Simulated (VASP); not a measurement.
# TiCo (Pm-3m) in VASP: further runs

TiCo is run at these levels: LDA; tasks: single point.

Program: VASP 6.6.1. These are calculated values, not measurements. Logs are shortened: lines on timing, memory, paths and dates and some standing lists are left out, and cuts for length are marked.

### Step 1. The cell of the first run

The structure is cubic, space group Pm-3m (No. 221). Conventional cell: a = 2.986 Å, b = 2.986 Å, c = 2.986 Å, α = 90.00°, β = 90.00°, γ = 90.00°. Within 3.4 Å of Ti (site symmetry m-3m) lie 8 Co at 2.59 Å and 6 Ti at 2.99 Å. Within 3.4 Å of Co (site symmetry m-3m) lie 8 Ti at 2.59 Å and 6 Co at 2.99 Å.

### Step 2. Single point, LDA, non-collinear spin, typed start, spin-orbit coupling

Input file INCAR:

```
PREC     = Accurate       # precision mode
ENCUT    = 600            # plane-wave cutoff, eV
EDIFF    = 1E-6           # SCF threshold, eV
ISMEAR   = -1             # smearing method
SIGMA    = 0.15           # smearing width, eV
LREAL    = False          # projectors in reciprocal space
LASPH    = True           # aspherical terms in the spheres
NELM     = 200            # most SCF steps
ALGO     = Normal         # electronic algorithm
ISIF     = 2              # what is computed and relaxed
LWAVE    = False          # write WAVECAR
LCHARG   = True           # write CHGCAR
LNONCOLLINEAR= True           # non-collinear magnetism
MAGMOM   = 0 0 0 0 0 2.5  # initial moments
LORBIT   = 11             # projections on sites
LSORBIT  = True           # spin-orbit coupling
GGA_COMPAT= False        
LORBMOM  = True         
LMAXMIX  = 4              # l up to which the mixer works
GGA      = CA             # functional
LVHAR    = True         
NBANDS   = 33             # bands
```

Input file KPOINTS:

```
regular mesh
0
Gamma
  5 5 5
```

Input file POSCAR:

```
TiCo
1.0
    2.9861109900      0.0000000000      0.0000000000
    0.0000000000      2.9861109900      0.0000000000
    0.0000000000      0.0000000000      2.9861109900
Ti Co
1 1
Direct
    0.0000000000      0.0000000000      0.0000000000
    0.5000000000      0.5000000000      0.5000000000
```

Potentials or basis: VASP PAW LDA potentials, release 64 (Ti_sv, Co).

The run is started by

```sh
> cat potpaw_LDA.64/Ti_sv/POTCAR potpaw_LDA.64/Co/POTCAR > POTCAR
> mpirun -np 1 vasp_ncl > vasp.out
```

OUTCAR:

```text
PREC = Accurate
   ENCUT = 600
   EDIFF = 1E-6
   ISMEAR = -1
   LREAL = False
   LASPH = True
   NELM = 200
   ISIF = 2
   LNONCOLLINEAR = True
   LORBIT = 11
   LSORBIT = True
   GGA = CA

 ion  position               nearest neighbor table
   1  0.000  0.000  0.000-   2 2.59   2 2.59   2 2.59   2 2.59   2 2.59   2 2.59   2 2.59   2 2.59

   2  0.500  0.500  0.500-   1 2.59   1 2.59   1 2.59   1 2.59   1 2.59   1 2.59   1 2.59   1 2.59

  LATTYP: Found a simple cubic cell.
 ALAT       =     2.9861109900

  Lattice vectors:

 A1 = (   2.9861109900,   0.0000000000,   0.0000000000)
 A2 = (   0.0000000000,   2.9861109900,   0.0000000000)
 A3 = (   0.0000000000,   0.0000000000,   2.9861109900)

Analysis of symmetry for initial positions (statically):
=====================================================================
 Subroutine PRICEL returns:
 Original cell was already a primitive cell.

 Routine SETGRP: Setting up the symmetry group for a
 simple cubic supercell.

 Subroutine GETGRP returns: Found 48 space group operations
 (whereof 48 operations were pure point group operations)
 out of a pool of 48 trial point group operations.

The static configuration has the point symmetry O_h .

Analysis of symmetry for dynamics (positions and initial velocities):
=====================================================================
 Subroutine PRICEL returns:
 Original cell was already a primitive cell.

 Routine SETGRP: Setting up the symmetry group for a
 simple cubic supercell.

 Subroutine GETGRP returns: Found 48 space group operations
 (whereof 48 operations were pure point group operations)
 out of a pool of 48 trial point group operations.

The dynamic configuration has the point symmetry O_h .

Analysis of structural, dynamic, and magnetic symmetry:
=====================================================================
 Subroutine PRICEL returns:
 Original cell was already a primitive cell.

 Routine SETGRP: Setting up the symmetry group for a
 simple cubic supercell.

 Subroutine GETGRP returns: Found  8 space group operations
 (whereof  8 operations were pure point group operations)
 out of a pool of 48 trial point group operations.

The overall configuration has the point symmetry C_4h.

 Subroutine INISYM returns: Found  8 space group operations
 (whereof  8 operations are pure point group operations),
 and found     1 'primitive' translations

----------------------------------------------------------------------------------------

                                     Primitive cell

  volume of cell :      26.6267

  direct lattice vectors                    reciprocal lattice vectors
     2.986110990  0.000000000  0.000000000     0.334883735  0.000000000  0.000000000
     0.000000000  2.986110990  0.000000000     0.000000000  0.334883735  0.000000000
     0.000000000  0.000000000  2.986110990     0.000000000  0.000000000  0.334883735

  length of vectors
     2.986110990  2.986110990  2.986110990     0.334883735  0.334883735  0.334883735

  position of ions in fractional coordinates (direct lattice)
     0.000000000  0.000000000  0.000000000
     0.500000000  0.500000000  0.500000000

  ion indices of the primitive-cell ions
   primitive index   ion index
                 1           1
                 2           2

----------------------------------------------------------------------------------------

 KPOINTS: regular mesh

Automatic generation of k-mesh.
 Grid dimensions read from file:
 generate k-points for:    5    5    5

 Generating k-lattice:

  Cartesian coordinates                     Fractional coordinates (reciprocal lattice)
[... 91 lines left out ...]
   NGX = 11   NGY = 11   NGZ = 11

 number of electron      20.9999983 magnetization      -0.0000000     -0.0000000      0.1467927

 number of electron      20.9999983 magnetization       0.0000000      0.0000000      0.0292101

 number of electron      20.9999983 magnetization       0.0000000     -0.0000000      0.0259861

 Free energy of the ion-electron system (eV)
  ---------------------------------------------------
  ext. energy  EPLUGINS =         0.00000000
  ---------------------------------------------------
  free energy    TOTEN  =       -17.58712415 eV

  energy without entropy =      -17.36365614  energy(sigma->0) =      -17.47539015

 E-fermi :   9.6485     XC(G=0): -12.8826

 val. band max:        9.3350271283   @ k =   0.4000   0.4000   0.4000
 cond. band min:       9.6525114485   @ k =   0.4000  -0.2000   0.0000
 fundamental gap:      0.3174843201
 Fermi energy:         9.6484556287

 k-point     1 :       0.0000    0.0000    0.0000
  band No.  band energies     occupation
      1     -46.8032      1.00000
      2     -46.8012      1.00000
      3     -23.7195      1.00000
      4     -23.7189      1.00000
      5     -23.0602      1.00000
      6     -23.0596      1.00000
[... 745 lines left out ...]
     32      17.5319      0.00000
     33      17.5830      0.00000

------------------------ aborting loop because EDIFF is reached ----------------------------------------

  FORCE on cell =-STRESS in cart. coord.  units (eV):
  Direction    XX          YY          ZZ          XY          YZ          ZX
  --------------------------------------------------------------------------------------
  -------------------------------------------------------------------------------------
  Total       -2.4304044     -2.4304044     -2.4304004      0.0000001      0.0000000      0.0000000
  in kB     -146.2417233   -146.2417233   -146.2414769      0.0000052      0.0000000      0.0000000
  external PRESSURE =    -146.2416412 kB  Pullay stress =       0.0000000 kB

 VOLUME and BASIS-vectors are now :
 -----------------------------------------------------------------------------
  energy-cutoff  :      600.00
  volume of cell :       26.63
      direct lattice vectors                 reciprocal lattice vectors
     2.986110990  0.000000000  0.000000000     0.334883735  0.000000000  0.000000000
     0.000000000  2.986110990  0.000000000     0.000000000  0.334883735  0.000000000
     0.000000000  0.000000000  2.986110990     0.000000000  0.000000000  0.334883735

 POSITION                                       TOTAL-FORCE (eV/Angst)
 -----------------------------------------------------------------------------------
      0.00000      0.00000      0.00000         0.000000      0.000000      0.000000
      1.49306      1.49306      1.49306         0.000000      0.000000      0.000000
 -----------------------------------------------------------------------------------
    total drift:                                0.000000     -0.000000     -0.000000

  FREE ENERGIE OF THE ION-ELECTRON SYSTEM (eV)
  ---------------------------------------------------
  free  energy   TOTEN  =       -17.5871241505 eV

  energy  without entropy=      -17.3636561401  energy(sigma->0) =      -17.47539015

 orbital moment (x)

 # of ion     p       d       tot
 ----------------------------------------
  1         0.000  -0.000  -0.000
  2         0.000  -0.000  -0.000
 ----------------------------------------
            0.000  -0.000  -0.000

 orbital moment (y)

 # of ion     p       d       tot
 ----------------------------------------
  1        -0.000   0.000   0.000
  2         0.000  -0.000  -0.000
 ----------------------------------------
           -0.000   0.000   0.000

 orbital moment (z)

 # of ion     p       d       tot
 ----------------------------------------
  1         0.000   0.000   0.000
  2         0.000   0.001   0.001
 ----------------------------------------
            0.000   0.001   0.001

 Spin-Orbit-Coupling matrix elements

 Ion:    1  E_soc:     -0.0122084
 l=   1
     0.0000000    -0.0018606    -0.0018606
    -0.0018606     0.0000000    -0.0018606
    -0.0018606    -0.0018606     0.0000000
 l=   2
     0.0000000    -0.0000372     0.0000000    -0.0000372    -0.0001370
    -0.0000372     0.0000000    -0.0001027    -0.0000372    -0.0000342
     0.0000000    -0.0001027     0.0000000    -0.0001027     0.0000000
    -0.0000372    -0.0000372    -0.0001027     0.0000000    -0.0000342
    -0.0001370    -0.0000342     0.0000000    -0.0000342     0.0000000
 l=   3
     0.0000000     0.0000000     0.0000000     0.0000000     0.0000000     0.0000000     0.0000000
     0.0000000     0.0000000     0.0000000     0.0000000     0.0000000     0.0000000     0.0000000
     0.0000000     0.0000000     0.0000000     0.0000000     0.0000000     0.0000000     0.0000000
     0.0000000     0.0000000     0.0000000     0.0000000     0.0000000     0.0000000     0.0000000
     0.0000000     0.0000000     0.0000000     0.0000000     0.0000000     0.0000000     0.0000000
     0.0000000     0.0000000     0.0000000     0.0000000     0.0000000     0.0000000     0.0000000
     0.0000000     0.0000000     0.0000000     0.0000000     0.0000000     0.0000000     0.0000000

 Ion:    2  E_soc:     -0.0172323
 l=   1
     0.0000000    -0.0002821    -0.0002821
    -0.0002821     0.0000000    -0.0002821
    -0.0002821    -0.0002821     0.0000000
 l=   2
     0.0000000    -0.0003552     0.0000000    -0.0003552    -0.0022347
    -0.0003552     0.0000000    -0.0016761    -0.0003552    -0.0005587
     0.0000000    -0.0016761     0.0000000    -0.0016761     0.0000000
    -0.0003552    -0.0003552    -0.0016761     0.0000000    -0.0005587
    -0.0022347    -0.0005587     0.0000000    -0.0005587     0.0000000
 l=   3
     0.0000000     0.0000000     0.0000000     0.0000000     0.0000000     0.0000000     0.0000000
     0.0000000     0.0000000     0.0000000     0.0000000     0.0000000     0.0000000     0.0000000
     0.0000000     0.0000000     0.0000000     0.0000000     0.0000000     0.0000000     0.0000000
     0.0000000     0.0000000     0.0000000     0.0000000     0.0000000     0.0000000     0.0000000
     0.0000000     0.0000000     0.0000000     0.0000000     0.0000000     0.0000000     0.0000000
     0.0000000     0.0000000     0.0000000     0.0000000     0.0000000     0.0000000     0.0000000
     0.0000000     0.0000000     0.0000000     0.0000000     0.0000000     0.0000000     0.0000000

 total charge

# of ion       s       p       d       tot
------------------------------------------
    1        2.248   6.172   1.887  10.307
    2        0.522   0.435   7.362   8.319
--------------------------------------------------
tot          2.770   6.607   9.249  18.626

 magnetization (x)

# of ion       s       p       d       tot
------------------------------------------
    1        0.000   0.000  -0.000  -0.000
    2        0.000  -0.000   0.000   0.000
--------------------------------------------------
tot          0.000  -0.000  -0.000  -0.000

 magnetization (y)

# of ion       s       p       d       tot
------------------------------------------
    1       -0.000   0.000   0.000  -0.000
    2       -0.000   0.000   0.000  -0.000
--------------------------------------------------
tot         -0.000   0.000   0.000  -0.000

 magnetization (z)

# of ion       s       p       d       tot
------------------------------------------
    1       -0.000  -0.000   0.002   0.001
    2        0.001   0.000   0.024   0.025
--------------------------------------------------
tot          0.001   0.000   0.026   0.026
```

Wall time 38 s (1 thread of Intel Xeon 8481C, shared host); peak memory 0.19 GiB.

Results:

```yaml
Free_energy: -17.5871 eV
Pressure: -14.6 GPa
Net_moment: 0.03 μB per cell
Valence_electrons_inside_the_program's_atomic_spheres: Ti 10.31; Co 8.32
```

Moments on the atoms (μB; x, y, z):
```
Ti  0.00 0.00 0.00
Co  0.00 0.00 0.03
```

Caveat: the k points lie up to 0.42 Å⁻¹ apart.

### Step 3. Single point, LDA, non-collinear spin, typed start, spin-orbit coupling

Input file INCAR:

```
SYSTEM = TiCo
  PREC = Accurate
  ENCUT = 600
  EDIFF = 1E-6
  ISMEAR = -1
  SIGMA = 0.15
  LREAL = .False.
  LASPH = .True.
  NELM = 200
  ALGO = Normal
  ISIF = 2
  LWAVE = .False.
  LCHARG = .True.
  LNONCOLLINEAR = .True.
  MAGMOM = 0 0 0 1.768 1.768 0
  LORBIT = 11
  LSORBIT = .True.
  GGA_COMPAT = .False.
  LORBMOM = .True.
  LMAXMIX = 4
  LVHAR = .True.
  NBANDS = 33
```

Input file KPOINTS:

```
Automatic mesh
0
Gamma
  5 5 5
  0 0 0
```

POSCAR is that of step 2.

Potentials or basis: VASP PAW LDA potentials, release 64 (Ti_sv, Co).

The run is started by

```sh
> cat potpaw_LDA.64/Ti_sv/POTCAR potpaw_LDA.64/Co/POTCAR > POTCAR
> mpirun -np 1 vasp_ncl > vasp.out
```

It took 78 s on 1 thread of Intel Xeon 8481C, shared host; peak memory 0.21 GiB.

Results (log left out):

```
Free energy                                           : -17.5871 eV
Pressure                                              : -14.6 GPa
Net moment                                            : 0.03 μB per cell
Valence electrons inside the program's atomic spheres : Ti 10.31; Co 8.32
```

Moments on the atoms (μB; x, y, z):
```
Ti  0.00 0.00 0.00
Co  0.02 0.02 0.00
```

Caveat: the k points lie up to 0.42 Å⁻¹ apart.
